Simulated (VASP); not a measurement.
Input of a VASP 6.6.1 run:

INCAR

```
SYSTEM = Ca
ALGO = Normal ; EDIFF = 1E-6
ENCUT = 400 ; GGA = PS
GGA_COMPAT = .False. ; ISIF = 2
ISMEAR = -1 ; ISPIN = 2
ISYM = 0 ; LASPH = .True.
LCHARG = .False. ; LORBIT = 11
LREAL = .False. ; LWAVE = .False.
MAGMOM = 0.01 ; NBANDS = 15
NELM = 200 ; PREC = Accurate
SIGMA = 0.01
```

File KPOINTS:

```
k-points
0
Gamma
  1 1 1
  0 0 0
```

File POSCAR:

```
Ca
1.0
   14.0000000000      0.0000000000      0.0000000000
    0.0000000000     14.4000000000      0.0000000000
    0.0000000000      0.0000000000     14.8000000000
Ca
1
Direct
    0.5000000000      0.5000000000      0.5000000000
```

Potentials or basis: VASP PAW PBE potentials, release 64 (Ca_sv).

Launch:

```sh
$ cat potpaw_PBE.64/Ca_sv/POTCAR > POTCAR
$ mpirun -np 1 vasp_gam > vasp.out
```

Task: Predict the net moment.

Result: 0.00 μB per cell.

Task: Estimate the band gap on the k mesh.

Result: 1.80 eV.

Task: Estimate the pressure.

Result: 0.0 GPa.

Caveat: the PAW data sets were made with another functional, which shifts forces and pressure a little.

The PBEsol single point behind this took 4.2 min of wall time on one MPI rank of Intel Xeon 8481C. The host was shared, so the time is rough.
